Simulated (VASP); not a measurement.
# B (P6/mmm) in VASP: further runs

Runs on B. Level: PBE. Tasks: single point, relaxation of cell and atoms.

Program: VASP 6.6.1. These are calculated values, not measurements. Logs are shortened: lines on timing, memory, paths and dates and some standing lists are left out, and cuts for length are marked.

**1. The cell of the first run**

It takes space group P6/mmm (No. 191, hexagonal). The conventional cell has a = 2.865 Å, b = 2.865 Å, c = 2.814 Å, α = 90.00°, β = 90.00°, γ = 120.00°. B (site symmetry -6m2) has 9 B at 1.65 to 2.17 Å within 2.2 Å. Within 2.9 Å of B (site symmetry 6/mmm) lie 20 B at 2.17 to 2.86 Å.

This isn't the form of B at room conditions, which is rhombohedral.

**2. Single point, PBE**

INCAR

```
SYSTEM = B
PREC = Accurate
ENCUT = 520
EDIFF = 1E-6
ISMEAR = 0
SIGMA = 0.1
LREAL = .False.
LASPH = .True.
NELM = 100
ALGO = Normal
ISIF = 2
LWAVE = .False.
LCHARG = .True.
GGA = PE
LELF = .True.
LVHAR = .True.
NBANDS = 12
```

KPOINTS

```
Automatic mesh
0
Gamma
  9 9 6
  0 0 0
```

POSCAR

```
B
1.0
    2.8646566639      0.0000000000      0.0000000000
   -1.4323283319      2.4808654440      0.0000000000
    0.0000000000      0.0000000000      2.8142916660
B
3
Direct
    0.3333333333      0.6666666667      0.5000000000
    0.0000000000      0.0000000000      0.0000000000
    0.6666666667      0.3333333333      0.5000000000
```

Potentials or basis: VASP PAW PBE potentials, release 64 (B).

On the command line:

```
> cat potpaw_PBE.64/B/POTCAR > POTCAR
> mpirun -np 1 vasp_std > vasp.out
```

OUTCAR:

```text
SYSTEM = B
   PREC = Accurate
   ENCUT = 520
   EDIFF = 1E-6
   ISMEAR = 0
   LREAL = .False.
   LASPH = .True.
   NELM = 100
   ISIF = 2
   GGA = PE

 ion  position               nearest neighbor table
   1  0.333  0.667  0.500-   3 1.65   3 1.65   3 1.65   2 2.17   2 2.17   2 2.17   2 2.17   2 2.17
                             2 2.17
   2  0.000  0.000  0.000-   1 2.17   3 2.17   1 2.17   3 2.17   1 2.17   1 2.17   3 2.17   3 2.17
                             3 2.17   3 2.17   1 2.17   1 2.17
   3  0.667  0.333  0.500-   1 1.65   1 1.65   1 1.65   2 2.17   2 2.17   2 2.17   2 2.17   2 2.17
                             2 2.17

  LATTYP: Found a hexagonal cell.
 ALAT       =     2.8646566639
 C/A-ratio  =     0.9824184872

  Lattice vectors:

 A1 = (   2.8646566639,   0.0000000000,   0.0000000000)
 A2 = (  -1.4323283319,   2.4808654440,   0.0000000000)
 A3 = (   0.0000000000,   0.0000000000,   2.8142916660)

Analysis of symmetry for initial positions (statically):
=====================================================================
 Subroutine PRICEL returns:
 Original cell was already a primitive cell.

 Routine SETGRP: Setting up the symmetry group for a
 hexagonal supercell.

 Subroutine GETGRP returns: Found 24 space group operations
 (whereof 24 operations were pure point group operations)
 out of a pool of 24 trial point group operations.

The static configuration has the point symmetry D_6h.

Analysis of symmetry for dynamics (positions and initial velocities):
=====================================================================
 Subroutine PRICEL returns:
 Original cell was already a primitive cell.

 Routine SETGRP: Setting up the symmetry group for a
 hexagonal supercell.

 Subroutine GETGRP returns: Found 24 space group operations
 (whereof 24 operations were pure point group operations)
 out of a pool of 24 trial point group operations.

The dynamic configuration has the point symmetry D_6h.

 Subroutine INISYM returns: Found 24 space group operations
 (whereof 24 operations are pure point group operations),
 and found     1 'primitive' translations

----------------------------------------------------------------------------------------

                                     Primitive cell

  volume of cell :      20.0007

  direct lattice vectors                    reciprocal lattice vectors
     2.864656664  0.000000000  0.000000000     0.349081973  0.201542571  0.000000000
    -1.432328332  2.480865444  0.000000000     0.000000000  0.403085142  0.000000000
     0.000000000  0.000000000  2.814291666     0.000000000  0.000000000  0.355329198

  length of vectors
     2.864656664  2.864656664  2.814291666     0.403085142  0.403085142  0.355329198

  position of ions in fractional coordinates (direct lattice)
     0.333333333  0.666666667  0.500000000
     0.000000000  0.000000000  0.000000000
     0.666666667  0.333333333  0.500000000

  ion indices of the primitive-cell ions
   primitive index   ion index
                 1           1
                 2           2
                 3           3

----------------------------------------------------------------------------------------

 KPOINTS: Automatic mesh

Automatic generation of k-mesh.
 Grid dimensions read from file:
 generate k-points for:    9    9    6

 Generating k-lattice:

  Cartesian coordinates                     Fractional coordinates (reciprocal lattice)
     0.038786886  0.022393619  0.000000000     0.111111111 -0.000000000  0.000000000
     0.000000000  0.044787238  0.000000000     0.000000000  0.111111111  0.000000000
     0.000000000  0.000000000  0.059221533     0.000000000  0.000000000  0.166666667

  Length of vectors
     0.044787238  0.044787238  0.059221533

  Shift w.r.t. Gamma in fractional coordinates (k-lattice)
     0.000000000  0.000000000  0.000000000

 Subroutine IBZKPT returns following result:
 ===========================================

 Found     48 irreducible k-points:

 Following reciprocal coordinates:
            Coordinates               Weight
  0.000000  0.000000  0.000000      1.000000
  0.111111 -0.000000  0.000000      6.000000
  0.222222 -0.000000  0.000000      6.000000
  0.333333 -0.000000  0.000000      6.000000
  0.444444 -0.000000  0.000000      6.000000
  0.111111  0.111111  0.000000      6.000000
[... 16 lines left out ...]
  0.333333  0.222222  0.166667     24.000000
  0.333333  0.333333  0.166667      4.000000
 [... further k-points ...]
   k-points           NKPTS =     48   k-points in BZ     NKDIM =     48   number of bands    NBANDS=     12
   number of dos      NEDOS =    301   number of ions     NIONS =      3
   total plane-waves  NPLWV =  13824
   dimension x,y,z NGX =    24 NGY =   24 NGZ =   24
   dimension x,y,z NGXF=    48 NGYF=   48 NGZF=   48
   ions per type =               3
   NGX,Y,Z   is equivalent  to a cutoff of  13.93, 13.93, 14.18 a.u.
   NGXF,Y,Z  is equivalent  to a cutoff of  27.86, 27.86, 28.35 a.u.
 SYSTEM =  B
   PREC   = accura    normal or accurate (medium, high low for compatibility)
   ISTART =      0    job   : 0-new  1-cont  2-samecut
   ICHARG =      2    charge: 1-file 2-atom 10-const
   ISPIN  =      1    spin polarized calculation?
   LNONCOLLINEAR =      F non collinear calculations
   LSORBIT =      F    spin-orbit coupling
   LASPH  =      T    aspherical Exc in radial PAW
   ENCUT  =  520.0 eV  38.22 Ry    6.18 a.u.   5.33  5.33  5.23*2*pi/ulx,y,z
   NELM   =    100;   NELMIN=  2; NELMDL= -5     # of ELM steps
   EDIFF  = 0.1E-05   stopping-criterion for ELM
   LREAL  =      F    real-space projection
   EDIFFG = 0.1E-04   stopping-criterion for IOM
   NSW    =      0    number of steps for IOM
   IBRION =     -1    ionic relax: 0-MD 1-quasi-New 2-CG
   NFREE  =      0    steps in history (QN), initial steepest desc. (CG)
   ISIF   =      2    stress and relaxation
   ISYM   =      2    0-nonsym 1-usesym 2-fastsym
   POTIM  = 0.5000    time-step for ionic-motion
   TEBEG  =    0.0;   TEEND  =   0.0 temperature during run
   PSTRESS=    0.0 pullay stress
   NELECT =       9.0000    total number of electrons
   NUPDOWN=      -1.0000    fix difference up-down
   EMIN   =  10.00;   EMAX   =-10.00  energy-range for DOS
   EFERMI =   0.00;   METHOD = LEGACY
   ISMEAR =     0;   SIGMA  =   0.10  broadening in eV -4-tet -1-fermi 0-gaus
   EFERMI_NEDOS =   21; number of points for ismear=-14 and -15
   IALGO  =     38    algorithm
   IMIX   =      4    mixing-type and parameters
     AMIX     =   0.40;   BMIX     =  1.00
     AMIX_MAG =   1.60;   BMIX_MAG =  1.00
  volume/ion in A,a.u.               =       6.67        44.99
  Fermi-wavevector in a.u.,A,eV,Ry     =   1.254510  2.370680 21.412777  1.573795
  Thomas-Fermi vector in A             =   2.388311
   LORBIT       =      0    0 simple, 1 ext, 2 COOP (PROOUT), +10 PAW based schemes
   GGA     = PE    functional components
   LHFCALC =     F    Hartree Fock is set to
   AEXX    =    0.0000 exact exchange contribution
   IVDW    =     0    specifies the selected vdW correction
   LEPSILON=     F    determine dielectric tensor
   LRPA    =     F    only Hartree local field effects (RPA)
 non-spin polarized calculation
 Gauss-broadening in eV      SIGMA  =   0.10
  energy-cutoff  :      520.00
  volume of cell :       20.00
 maximum number of plane-waves:       551
 NGX is ok and might be reduce to    24

 number of electron       9.0000000 magnetization

 Free energy of the ion-electron system (eV)
  ---------------------------------------------------
  ext. energy  EPLUGINS =         0.00000000
  ---------------------------------------------------
  free energy    TOTEN  =       -17.04248861 eV

  energy without entropy =      -17.04111714  energy(sigma->0) =      -17.04180287

 E-fermi :   8.2616     XC(G=0): -12.3496

 val. band max:        8.2268197788   @ k =   0.3333   0.3333   0.1667
 cond. band min:       8.3626018329   @ k =   0.3333   0.3333   0.1667
 fundamental gap:      0.1357820541
 Fermi energy:         8.2616186564

 k-point     1 :       0.0000    0.0000    0.0000
  band No.  band energies     occupation
      1      -8.7962      2.00000
      2       3.9834      2.00000
      3       7.0686      2.00000
      4       7.0686      2.00000
      5       9.0061      0.00000
      6       9.0061      0.00000
      7      10.4933      0.00000
      8      17.6626      0.00000
      9      17.6779      0.00000
     10      19.1182      0.00000
     11      20.4620      0.00000
     12      22.0090      0.00000

 k-point     2 :       0.1111   -0.0000    0.0000
  band No.  band energies     occupation
      1      -8.5582      2.00000
      2       4.2638      2.00000
      3       5.2260      2.00000
      4       5.7990      2.00000
      5       9.6933      0.00000
      6      10.5925      0.00000
      7      10.6566      0.00000
      8      17.9553      0.00000
      9      18.4562      0.00000
     10      18.5985      0.00000
     11      19.7151      0.00000
     12      21.8262      0.00000

 k-point     3 :       0.2222   -0.0000    0.0000
  band No.  band energies     occupation
      1      -7.8457      2.00000
      2       2.3613      2.00000
      3       4.3085      2.00000
      4       5.1018      2.00000
      5       9.8879      0.00000
      6      11.1535      0.00000
      7      12.8458      0.00000
      8      16.3977      0.00000
      9      17.5882      0.00000
     10      18.4382      0.00000
     11      20.3567      0.00000
     12      21.7568      0.00000
[... 286 lines left out ...]
 k-point    23 :       0.3333    0.2222    0.1667
  band No.  band energies     occupation
      1      -3.9343      2.00000
      2      -1.8652      2.00000
      3       0.0450      2.00000
      4       6.4492      2.00000
      5       8.5391      0.00009
      6      10.4276      0.00000
      7      13.3252      0.00000
      8      16.3011      0.00000
      9      16.6346      0.00000
     10      18.4290      0.00000
     11      20.9283      0.00000
     12      26.3506      0.00000

 k-point    24 :       0.3333    0.3333    0.1667
  band No.  band energies     occupation
      1      -2.4053      2.00000
      2      -1.9579      2.00000
      3      -1.9579      2.00000
      4       8.2268      1.37737
      5       8.3626      0.15326
      6       8.3626      0.15326
      7      13.9733      0.00000
      8      16.7899      0.00000
      9      16.7899      0.00000
     10      19.6324      0.00000
     11      19.6324      0.00000
     12      24.5488      0.00000

 [... further k-points ...]

------------------------ aborting loop because EDIFF is reached ----------------------------------------

  FORCE on cell =-STRESS in cart. coord.  units (eV):
  Direction    XX          YY          ZZ          XY          YZ          ZX
  --------------------------------------------------------------------------------------
  -------------------------------------------------------------------------------------
  Total        0.0341295      0.0341295     -0.0329186      0.0000000      0.0000000      0.0000000
  in kB        2.7339790      2.7339790     -2.6369802      0.0000000      0.0000000      0.0000000
  external PRESSURE =       0.9436593 kB  Pullay stress =       0.0000000 kB

 VOLUME and BASIS-vectors are now :
 -----------------------------------------------------------------------------
  energy-cutoff  :      520.00
  volume of cell :       20.00
      direct lattice vectors                 reciprocal lattice vectors
     2.864656664  0.000000000  0.000000000     0.349081973  0.201542571  0.000000000
    -1.432328332  2.480865444  0.000000000     0.000000000  0.403085142  0.000000000
     0.000000000  0.000000000  2.814291666     0.000000000  0.000000000  0.355329198

 POSITION                                       TOTAL-FORCE (eV/Angst)
 -----------------------------------------------------------------------------------
     -0.00000      1.65391      1.40715         0.000000      0.000000      0.000000
      0.00000      0.00000      0.00000        -0.000000      0.000000      0.000000
      1.43233      0.82696      1.40715        -0.000000     -0.000000     -0.000000
 -----------------------------------------------------------------------------------
    total drift:                                0.000000     -0.000000      0.000000

  FREE ENERGIE OF THE ION-ELECTRON SYSTEM (eV)
  ---------------------------------------------------
  free  energy   TOTEN  =       -17.0424886100 eV

  energy  without entropy=      -17.0411171389  energy(sigma->0) =      -17.04180287
```

It took 15 s on 1 thread of Intel Xeon Platinum 8259CL at 2.50GHz (Skylake/Cascade Lake), shared host; peak memory 0.13 GiB.

Results:

- Free energy: -17.0425 eV
- Pressure: 0.1 GPa
- Band gap on the k mesh: zero (an odd number of electrons rules out a gap without spin polarisation)

Stress tensor (GPa, compression positive):
```
 0.27  0.00  0.00
 0.00  0.27  0.00
 0.00  0.00 -0.26
```

Levels at points of the mesh, in eV from the Fermi level:
```
           k point  band 1  band 2  band 3  band 4  band 5  band 6  band 7  band 8
(0.00, 0.00, 0.00)  -17.06   -4.28   -1.19   -1.19    0.74    0.74    2.23    9.40
(0.00, 0.00, 0.50)  -13.93  -12.36   -0.30   -0.30    3.75    3.75    6.52    6.52
```

Caveat: the k points lie up to 0.37 Å⁻¹ apart, too coarse for converged energies and pressures of a metal; an odd number of electrons without spin polarisation forces a metal; a magnetic or distorted state may lie lower.

(Part 1 of 2 ends here.)

The gap in the log of VASP goes by the Fermi energy; the results here count the filled bands.